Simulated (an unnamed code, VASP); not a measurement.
# Two plane-wave programs on GaN

```
CELL_PARAMETERS angstrom
2.93110 0.00000 0.00000
-1.46555 2.53841 0.00000
0.00000 0.00000 5.75490
ATOMIC_POSITIONS crystal
Ga 0.33333 0.66667 0.99930
Ga 0.66667 0.33333 0.49930
N 0.33333 0.66667 0.37570
N 0.66667 0.33333 0.87570
```

Alike in both runs: task single point; functional LDA; k mesh 12 × 12 × 6; occupations gaussian, width 0.05 eV; no spin polarisation.

|  | VASP | unnamed code |
| --- | --- | --- |
| version | VASP 6.6.1 | unnamed code |
| potentials or method | VASP PAW LDA potentials, release 64 (Ga_d, N) | scalar-relativistic, plane waves, PAW |
| plane-wave cutoff (eV) | 520 | 520 |
| valence electrons in the cell | 36 | 36 |

|  | VASP | unnamed code | unnamed code less VASP |
| --- | --- | --- | --- |
| gap on the k mesh at the Fermi level (eV) | 0.74 | 0.75 | +0.012 |
| least direct gap on the mesh (eV) | 0.74 | 0.75 | +0.012 |
| pressure (GPa) | 18.4 | 17.0 | -1.39 |
| traceless stress, the component that is largest in VASP (GPa) | -48.58 | -47.80 | +0.784 |
| rms of the force components (eV/Å) | 0.688 | 0.644 | -0.0438 |

LDA's correlation is that of Perdew and Zunger in VASP and of Perdew and Wang (1992) in the unnamed code. Atom by atom the forces differ by 0.044 eV/Å (rms over components).

Cost of the runs:

|  | VASP | unnamed code |
| --- | --- | --- |
| wall time | not given | 17 s |
| run on | 1 core | 1 thread |
| processor | Intel Xeon 6975P-C (Granite Rapids) | Arm Neoverse N1 |
| launch command | `mpirun -np 1 vasp_std > vasp.out` | `dft run input.yaml --threads 1 --pin off --max-ram 2048MiB --backend cpu --events-out ev --progress --plain --runs-dir out` |

Each run was timed once on a shared host, so it is rough. A time includes anything else that the run computed. The unnamed code was a development build.
